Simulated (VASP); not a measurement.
Here is a VASP 6.6.1 calculation.

INCAR

```
SYSTEM = WS2
PREC = Accurate ; ENCUT = 400
EDIFF = 1E-6 ; ISMEAR = 0
SIGMA = 0.05 ; LREAL = .FALSE.
LASPH = .TRUE. ; NELM = 120
ALGO = Normal ; ISIF = 2
LWAVE = .FALSE. ; LCHARG = .FALSE.
LDIPOL = .TRUE. ; IDIPOL = 3
DIPOL = 0.5 0.5 0.500 ; GGA = PE
IVDW = 12 ; NBANDS = 20
GGA_COMPAT = .FALSE. ; NELMDL = -8
```

Contents of KPOINTS:

```
Automatic mesh
0
G
  12 12 1
  0 0 0
```

The input POSCAR:

```
WS2
1.0
    3.1606996083      0.0000000000      0.0000000000
   -1.5803498041      2.7372461545      0.0000000000
    0.0000000000      0.0000000000     21.1189237369
S W
2 1
Direct
    0.6666666667      0.3333333333      0.4253896020
    0.6666666667      0.3333333333      0.5746103867
    0.3333333333      0.6666666667      0.5000000113
```

Potentials or basis: VASP PAW PBE potentials, release 64 (S, W_sv).

Command:

```sh
$ cat potpaw_PBE.64/S/POTCAR potpaw_PBE.64/W_sv/POTCAR > POTCAR
$ mpirun -np 1 vasp_std > vasp.out
```

(1) Estimate the dispersion energy per atom.

(2) What does it give for the band gap on the k mesh?

Results:

(1) -0.310 eV.

(2) 1.92 eV.

Caveat: spin-orbit coupling is left out, which moves the levels of the heavy elements.

Time and hardware: the PBE+D3(BJ) single point behind this (3 atoms in its input) took 99 s of wall time on one MPI rank of Intel Xeon (Emerald Rapids). The host was shared, so the time is rough.
